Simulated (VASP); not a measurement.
Runs of VASP 6.6.1 on BaF2. The structure is that of space group Fm-3m (No. 225), or close to it. The cells are those of the table. 

```tsv
task	potentials or basis	cell	k mesh	cutoff (eV)	smearing	gap on the mesh (eV)	pressure (GPa)
relaxation of cell and atoms	VASP PAW PBE potentials, release 64 (Ba_sv, F_h)	relaxed to 15 GPa from a = 4.340 Å, angles 60.0°, 3 atoms	6 × 6 × 6	1350	gaussian 0.01 eV	(b)	15.0
relaxation of cell and atoms	VASP PAW PBE potentials, release 64 (Ba_sv, F)	relaxed from a = 4.384 Å, angles 60.0°, 3 atoms	12 × 12 × 12	600	fermi-dirac 0.1 eV	(a)	0.0
single point	VASP PAW PBE potentials, release 64 (Ba_sv, F_h)	a = 4.297 Å, angles 60.0°, 3 atoms	6 × 6 × 6	1350	gaussian 0.01 eV	6.90	3.3
relaxation of cell and atoms	VASP PAW PBE potentials, release 64 (Ba_sv, F_h)	relaxed to 1 GPa from a = 4.340 Å, angles 60.0°, 3 atoms	6 × 6 × 6	1350	gaussian 0.01 eV	6.76	1.0
```

Alike in all rows: level PBEsol; no spin polarisation.

Question: Estimate the missing entries.

Answer: (a) 6.68; (b) 7.34.

Caveats: the PAW data sets were made with another functional, which shifts forces and pressure a little; spin-orbit coupling is left out, which moves the levels of the heavy elements; the cell is relaxed towards a set pressure, so the run minimises the enthalpy, not the energy (at least some runs); the cell stands under pressure (at least some runs).

A k mesh can miss the band edges, and the runs leave out spin-orbit coupling on Ba.

Wall times with 3 atoms in the input: PBEsol single point, 2 min; PBEsol cell relaxation (3 runs), 58 s to 4.3 min each. They ran on one MPI rank of various AMD EPYC and Intel Xeon processors. Launch command: `mpirun -np 1 vasp_std > vasp.out`. Each time covers all that its run computed. The hosts were shared, so the times are rough.
